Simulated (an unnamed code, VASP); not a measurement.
WS2 in VASP and in the unnamed code

Contents of POSCAR:

```
WS2
1.0
    3.1699462934      0.0000000000      0.0000000000
   -1.5849731467      2.7452540187      0.0000000000
    0.0000000000      0.0000000000     12.7408919635
W S
2 4
Direct
    0.3333333333      0.6666666667      0.2500000000
    0.6666666667      0.3333333333      0.7500000000
    0.6666666667      0.3333333333      0.3727860666
    0.6666666667      0.3333333333      0.1272139334
    0.3333333333      0.6666666667      0.8727860666
    0.3333333333      0.6666666667      0.6272139334
```

File INCAR.step1:

```
SYSTEM = WS2
PREC = Accurate
ENCUT = 550
ISMEAR = -1
SIGMA = 0.02
LREAL = .FALSE.
LASPH = .TRUE.
NELM = 200
MAGMOM = 0 0 0 0 0 0 0 0 0 0 0 0 0 0 0 0 0 0
LSORBIT = .TRUE.
GGA_COMPAT = .FALSE.
LMAXMIX = 4
NBANDS = 68
GGA = PE
ALGO = Normal
EDIFF = 1E-5
LWAVE = .TRUE.
LCHARG = .FALSE.
KPAR = 4
```

Contents of INCAR.step2:

```
SYSTEM = WS2
PREC = Accurate
ENCUT = 550
EDIFF = 1E-6
ISMEAR = -1
SIGMA = 0.02
LREAL = .FALSE.
LASPH = .TRUE.
NELM = 200
ALGO = Normal
ISIF = 2
LWAVE = .FALSE.
LCHARG = .TRUE.
MAGMOM = 0 0 0 0 0 0 0 0 0 0 0 0 0 0 0 0 0 0
LORBIT = 11
LSORBIT = .TRUE.
GGA_COMPAT = .FALSE.
LORBMOM = .TRUE.
LMAXMIX = 4
METAGGA = R2SCAN
LMIXTAU = .TRUE.
LVHAR = .TRUE.
NBANDS = 68
ISTART = 1
KPAR = 4
```

File KPOINTS:

```
Automatic mesh
0
G
  12 12 2
  0 0 0
```

Input for the unnamed code:

```yaml
crystal:
  lattice:
    - [3.1699462934, 0.0, 0.0]
    - [-1.5849731467, 2.7452540187, 0.0]
    - [0.0, 0.0, 12.7408919635]
  atoms:
    - { symbol: W, position: [0.3333333333, 0.6666666667, 0.25] }
    - { symbol: W, position: [0.6666666667, 0.3333333333, 0.75] }
    - { symbol: S, position: [0.6666666667, 0.3333333333, 0.3727860666] }
    - { symbol: S, position: [0.6666666667, 0.3333333333, 0.1272139334] }
    - { symbol: S, position: [0.3333333333, 0.6666666667, 0.8727860666] }
    - { symbol: S, position: [0.3333333333, 0.6666666667, 0.6272139334] }
kpoints:
  mp_grid: { grid: [12, 12, 2] }
  band_path:
    path:
      - [0.0, 0.0, 0.0]
      - [0.5, 0.0, 0.0]
      - [0.3333333333, 0.3333333333, 0.0]
      - [0.0, 0.0, 0.5]
      - [0.5, 0.0, 0.5]
      - [0.3333333333, 0.3333333333, 0.5]
      - [0.171875, 0.171875, 0.0]
    npoints: 1
hamiltonian:
  xc: r2scan
scf:
  occupations: { method: fermi_dirac, width: 0.02 }
  n_extra_bands: 10
magnetization:
  noncollinear: true
  spin_orbit: true
output:
  forces: true
  stress: true
  eigenvalues: true
```

Change from the starting cell: uniaxial_z strain +2.0%.

Alike in both runs: task single point; functional r2SCAN; k mesh 12 × 12 × 2; occupations fermi-dirac, width 0.02 eV; non-collinear spin, spin-orbit coupling.

|  | VASP | unnamed code |
| --- | --- | --- |
| version | VASP 6.6.1 | unnamed code |
| potentials or method | VASP PAW PBE potentials, release 64 (W_sv, S) | plane waves, PAW |
| plane-wave cutoff (eV) | 550 | 500 |
| valence electrons in the cell | 52 | 52 |

```csv
,VASP,unnamed code,unnamed code less VASP
pressure (GPa),1.3,0.8,-0.51
"traceless stress, the component that is largest in VASP (GPa)",-0.65,-0.53,+0.125
rms of the force components (eV/Å),0.001,0.026,+0.0246
```

VASP's potentials were made for PBE, not for r2SCAN. Atom by atom the forces differ by 0.025 eV/Å (rms over components).

Run times:

- unnamed code: 10 s of wall time on 1 NVIDIA H100 GPU, with 2 threads of an AMD EPYC 7R13 (Zen 3).

Each run was timed once on a shared host, so it is rough. A time includes anything else that the run computed. The unnamed code was a development build. These times show the scale of the cost.
